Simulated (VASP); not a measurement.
# Li2S (Fm-3m) in VASP: single point with PBEsol

Aim: the single point of Li2S with PBEsol.

All numbers are computed with VASP 6.6.1; they aren't measurements. Logs are shortened: lines on timing, memory, paths and dates and some standing lists are left out, and cuts for length are marked.

## 1. The cell of the first run

The structure is cubic, space group Fm-3m (No. 225). Conventional cell: a = 5.801 Å, b = 5.801 Å, c = 5.801 Å, α = 90.00°, β = 90.00°, γ = 90.00°. Within 3.3 Å of S (site symmetry m-3m) lie 8 Li at 2.51 Å. Li (site symmetry -43m) has 4 S at 2.51 Å and 6 Li at 2.90 Å within 3.3 Å.

## 2. Single point, PBEsol (16.26 Å³/atom)

INCAR

```
SYSTEM = Li2S
PREC     = Accurate       ! precision mode
ENCUT    = 750            ! plane-wave cutoff, eV
EDIFF    = 1E-6           ! SCF threshold, eV
ISMEAR   = -1             ! smearing method
SIGMA    = 0.05           ! smearing width, eV
LREAL    = .FALSE.        ! projectors in reciprocal space
LASPH    = .TRUE.         ! aspherical terms in the spheres
NELM     = 120            ! most SCF steps
ALGO     = Normal         ! electronic algorithm
ISIF     = 2              ! what is computed and relaxed
LWAVE    = .FALSE.        ! write WAVECAR
LCHARG   = .FALSE.        ! write CHGCAR
GGA      = PS             ! functional
NBANDS   = 13             ! bands
GGA_COMPAT= .FALSE.
```

KPOINTS

```
Automatic mesh
0
G
  8 8 8
  0 0 0
```

POSCAR

```
Li2S
1.0
    0.0000000000      2.9002886734      2.9002886734
    2.9002886734      0.0000000000      2.9002886734
    2.9002886734      2.9002886734      0.0000000000
S Li
1 2
Direct
    0.0000000000      0.0000000000      0.0000000000
    0.7500000000      0.7500000000      0.7500000000
    0.2500000000      0.2500000000      0.2500000000
```

Potentials or basis: VASP PAW PBE potentials, release 64 (S, Li_sv).

Run with:

```bash
> cat potpaw_PBE.64/S/POTCAR potpaw_PBE.64/Li_sv/POTCAR > POTCAR
> mpirun -np 1 vasp_std > vasp.out
```

OUTCAR:

```text
SYSTEM = Li2S
   PREC = Accurate
   ENCUT = 750
   EDIFF = 1E-6
   ISMEAR = -1
   LREAL = .FALSE.
   LASPH = .TRUE.
   NELM = 120
   ISIF = 2
   GGA = PS

 ion  position               nearest neighbor table
   1  0.000  0.000  0.000-   2 2.51   2 2.51   2 2.51   3 2.51   3 2.51   3 2.51   3 2.51   2 2.51

   2  0.750  0.750  0.750-   1 2.51   1 2.51   1 2.51   1 2.51
   3  0.250  0.250  0.250-   1 2.51   1 2.51   1 2.51   1 2.51

  LATTYP: Found a face centered cubic cell.
 ALAT       =     5.8005773468

  Lattice vectors:

 A1 = (   0.0000000000,   2.9002886734,   2.9002886734)
 A2 = (   2.9002886734,   0.0000000000,   2.9002886734)
 A3 = (   2.9002886734,   2.9002886734,   0.0000000000)

Analysis of symmetry for initial positions (statically):
=====================================================================
 Subroutine PRICEL returns:
 Original cell was already a primitive cell.

 Routine SETGRP: Setting up the symmetry group for a
 face centered cubic supercell.

 Subroutine GETGRP returns: Found 48 space group operations
 (whereof 48 operations were pure point group operations)
 out of a pool of 48 trial point group operations.

The static configuration has the point symmetry O_h .

Analysis of symmetry for dynamics (positions and initial velocities):
=====================================================================
 Subroutine PRICEL returns:
 Original cell was already a primitive cell.

 Routine SETGRP: Setting up the symmetry group for a
 face centered cubic supercell.

 Subroutine GETGRP returns: Found 48 space group operations
 (whereof 48 operations were pure point group operations)
 out of a pool of 48 trial point group operations.

The dynamic configuration has the point symmetry O_h .

 Subroutine INISYM returns: Found 48 space group operations
 (whereof 48 operations are pure point group operations),
 and found     1 'primitive' translations

----------------------------------------------------------------------------------------

                                     Primitive cell

  volume of cell :      48.7926

  direct lattice vectors                    reciprocal lattice vectors
     0.000000000  2.900288673  2.900288673    -0.172396632  0.172396632  0.172396632
     2.900288673  0.000000000  2.900288673     0.172396632 -0.172396632  0.172396632
     2.900288673  2.900288673  0.000000000     0.172396632  0.172396632 -0.172396632

  length of vectors
     4.101627577  4.101627577  4.101627577     0.298599726  0.298599726  0.298599726

  position of ions in fractional coordinates (direct lattice)
     0.000000000  0.000000000  0.000000000
     0.750000000  0.750000000  0.750000000
     0.250000000  0.250000000  0.250000000

  ion indices of the primitive-cell ions
   primitive index   ion index
                 1           1
                 2           2
                 3           3

----------------------------------------------------------------------------------------

 KPOINTS: Automatic mesh

Automatic generation of k-mesh.
 Grid dimensions read from file:
 generate k-points for:    8    8    8

 Generating k-lattice:

  Cartesian coordinates                     Fractional coordinates (reciprocal lattice)
    -0.021549579  0.021549579  0.021549579     0.125000000  0.000000000  0.000000000
     0.021549579 -0.021549579  0.021549579     0.000000000  0.125000000  0.000000000
     0.021549579  0.021549579 -0.021549579     0.000000000  0.000000000  0.125000000

  Length of vectors
     0.037324966  0.037324966  0.037324966

  Shift w.r.t. Gamma in fractional coordinates (k-lattice)
     0.000000000  0.000000000  0.000000000

 Subroutine IBZKPT returns following result:
 ===========================================

 Found     29 irreducible k-points:

 Following reciprocal coordinates:
            Coordinates               Weight
  0.000000  0.000000  0.000000      1.000000
  0.125000  0.000000  0.000000      8.000000
  0.250000  0.000000  0.000000      8.000000
  0.375000  0.000000  0.000000      8.000000
  0.500000  0.000000  0.000000      4.000000
  0.125000  0.125000  0.000000      6.000000
[... 16 lines left out ...]
  0.500000  0.250000  0.125000     48.000000
 -0.375000  0.250000  0.125000     24.000000
 [... further k-points ...]
   k-points           NKPTS =     29   k-points in BZ     NKDIM =     29   number of bands    NBANDS=     13
   number of dos      NEDOS =    301   number of ions     NIONS =      3
   total plane-waves  NPLWV =  64000
   dimension x,y,z NGX =    40 NGY =   40 NGZ =   40
   dimension x,y,z NGXF=    80 NGYF=   80 NGZF=   80
   ions per type =               1   2
   NGX,Y,Z   is equivalent  to a cutoff of  16.21, 16.21, 16.21 a.u.
   NGXF,Y,Z  is equivalent  to a cutoff of  32.43, 32.43, 32.43 a.u.
 SYSTEM =  Li2S
   PREC   = accura    normal or accurate (medium, high low for compatibility)
   ISTART =      0    job   : 0-new  1-cont  2-samecut
   ICHARG =      2    charge: 1-file 2-atom 10-const
   ISPIN  =      1    spin polarized calculation?
   LNONCOLLINEAR =      F non collinear calculations
   LSORBIT =      F    spin-orbit coupling
   LASPH  =      T    aspherical Exc in radial PAW
   ENCUT  =  750.0 eV  55.12 Ry    7.42 a.u.   9.16  9.16  9.16*2*pi/ulx,y,z
   NELM   =    120;   NELMIN=  2; NELMDL= -5     # of ELM steps
   EDIFF  = 0.1E-05   stopping-criterion for ELM
   LREAL  =      F    real-space projection
   EDIFFG = 0.1E-04   stopping-criterion for IOM
   NSW    =      0    number of steps for IOM
   IBRION =     -1    ionic relax: 0-MD 1-quasi-New 2-CG
   NFREE  =      0    steps in history (QN), initial steepest desc. (CG)
   ISIF   =      2    stress and relaxation
   ISYM   =      2    0-nonsym 1-usesym 2-fastsym
   POTIM  = 0.5000    time-step for ionic-motion
   TEBEG  =    0.0;   TEEND  =   0.0 temperature during run
   PSTRESS=    0.0 pullay stress
   NELECT =      12.0000    total number of electrons
   NUPDOWN=      -1.0000    fix difference up-down
   EMIN   =  10.00;   EMAX   =-10.00  energy-range for DOS
   EFERMI =   0.00;   METHOD = LEGACY
   ISMEAR =    -1;   SIGMA  =   0.05  broadening in eV -4-tet -1-fermi 0-gaus
   EFERMI_NEDOS =   21; number of points for ismear=-14 and -15
   IALGO  =     38    algorithm
   IMIX   =      4    mixing-type and parameters
     AMIX     =   0.40;   BMIX     =  1.00
     AMIX_MAG =   1.60;   BMIX_MAG =  1.00
  volume/ion in A,a.u.               =      16.26       109.76
  Fermi-wavevector in a.u.,A,eV,Ry     =   1.025693  1.938279 14.313954  1.052046
  Thomas-Fermi vector in A             =   2.159547
   LORBIT       =      0    0 simple, 1 ext, 2 COOP (PROOUT), +10 PAW based schemes
   GGA     = PS    functional components
   LHFCALC =     F    Hartree Fock is set to
   AEXX    =    0.0000 exact exchange contribution
   IVDW    =     0    specifies the selected vdW correction
   LEPSILON=     F    determine dielectric tensor
   LRPA    =     F    only Hartree local field effects (RPA)
 non-spin polarized calculation
  energy-cutoff  :      750.00
  volume of cell :       48.79
 maximum number of plane-waves:      2285
 NGX is ok and might be reduce to    40
   NGX = 19   NGY = 19   NGZ = 19

 number of electron      11.9999997 magnetization

 Free energy of the ion-electron system (eV)
  ---------------------------------------------------
  ext. energy  EPLUGINS =         0.00000000
  ---------------------------------------------------
  free energy    TOTEN  =       -12.34537061 eV

  energy without entropy =      -12.34537061  energy(sigma->0) =      -12.34537061

 E-fermi :   2.2444     XC(G=0):  -8.4395

 val. band max:        1.0952816507   @ k =   0.0000   0.0000   0.0000
 cond. band min:       4.3473360732   @ k =   0.5000   0.5000   0.0000
 fundamental gap:      3.2520544225
 Fermi energy:         2.2444356813

 k-point     1 :       0.0000    0.0000    0.0000
  band No.  band energies     occupation
      1     -42.4978      2.00000
      2     -42.4608      2.00000
      3      -9.7874      2.00000
      4       1.0953      2.00000
      5       1.0953      2.00000
      6       1.0953      2.00000
      7       4.9339      0.00000
      8       7.2188      0.00000
      9       7.2188      0.00000
     10       7.2189      0.00000
     11      12.0836      0.00000
     12      12.0836      0.00000
     13      13.0995      0.00000

 k-point     2 :       0.1250    0.0000    0.0000
  band No.  band energies     occupation
      1     -42.4963      2.00000
      2     -42.4621      2.00000
      3      -9.7349      2.00000
      4       0.5156      2.00000
      5       1.0132      2.00000
      6       1.0132      2.00000
      7       5.3769      0.00000
      8       7.4426      0.00000
      9       7.4426      0.00000
     10       7.5258      0.00000
     11      11.0869      0.00000
     12      11.0869      0.00000
     13      13.2161      0.00000

 k-point     3 :       0.2500    0.0000    0.0000
  band No.  band energies     occupation
      1     -42.4920      2.00000
      2     -42.4659      2.00000
      3      -9.6006      2.00000
      4      -0.5310      2.00000
      5       0.8348      2.00000
      6       0.8348      2.00000
      7       6.0822      0.00000
      8       7.7519      0.00000
      9       7.7520      0.00000
     10       8.2459      0.00000
     11      10.7127      0.00000
     12      10.7127      0.00000
     13      13.5881      0.00000
[... 305 lines left out ...]
 k-point    23 :       0.5000    0.2500    0.1250
  band No.  band energies     occupation
      1     -42.4843      2.00000
      2     -42.4729      2.00000
      3      -9.3795      2.00000
      4      -1.1542      2.00000
      5      -0.0677      2.00000
      6       0.3809      2.00000
      7       6.5857      0.00000
      8       7.6048      0.00000
      9       8.8706      0.00000
     10       9.2454      0.00000
     11      10.7375      0.00000
     12      13.0514      0.00000
     13      14.5648      0.00000

 k-point    24 :      -0.3750    0.2500    0.1250
  band No.  band energies     occupation
      1     -42.4785      2.00000
      2     -42.4785      2.00000
      3      -9.3271      2.00000
      4      -1.3717      2.00000
      5      -0.0914      2.00000
      6       0.2440      2.00000
      7       6.7595      0.00000
      8       7.4469      0.00000
      9       9.1766      0.00000
     10       9.7552      0.00000
     11      11.1201      0.00000
     12      12.3367      0.00000
     13      14.1632      0.00000

 [... further k-points ...]
[... 5 lines left out ...]
  --------------------------------------------------------------------------------------
  -------------------------------------------------------------------------------------
  Total       -0.8739730     -0.8739730     -0.8739730      0.0000000      0.0000000      0.0000000
  in kB      -28.6982176    -28.6982176    -28.6982176      0.0000000      0.0000000      0.0000000
  external PRESSURE =     -28.6982176 kB  Pullay stress =       0.0000000 kB

 VOLUME and BASIS-vectors are now :
 -----------------------------------------------------------------------------
  energy-cutoff  :      750.00
  volume of cell :       48.79
      direct lattice vectors                 reciprocal lattice vectors
     0.000000000  2.900288673  2.900288673    -0.172396632  0.172396632  0.172396632
     2.900288673  0.000000000  2.900288673     0.172396632 -0.172396632  0.172396632
     2.900288673  2.900288673  0.000000000     0.172396632  0.172396632 -0.172396632

 POSITION                                       TOTAL-FORCE (eV/Angst)
 -----------------------------------------------------------------------------------
      0.00000      0.00000      0.00000         0.000000     -0.000000      0.000000
      4.35043      4.35043      4.35043        -0.000000     -0.000000     -0.000000
      1.45014      1.45014      1.45014         0.000000      0.000000      0.000000
 -----------------------------------------------------------------------------------
    total drift:                                0.000000     -0.000000      0.000000

  FREE ENERGIE OF THE ION-ELECTRON SYSTEM (eV)
  ---------------------------------------------------
  free  energy   TOTEN  =       -12.3453706071 eV

  energy  without entropy=      -12.3453706071  energy(sigma->0) =      -12.34537061
```

Run time: 48 s. Hardware: 1 thread of AMD EPYC 7R13, shared host; peak memory 0.2 GiB.

What came out:

| Property | Result |
| --- | --- |
| Free energy | -12.3454 eV |
| Pressure | -2.9 GPa |
| Band gap on the k mesh | 3.25 eV (least direct gap 3.84 eV) |

Caveat: the PAW data sets were made with another functional, which shifts forces and pressure a little. A k mesh can miss the band edges.
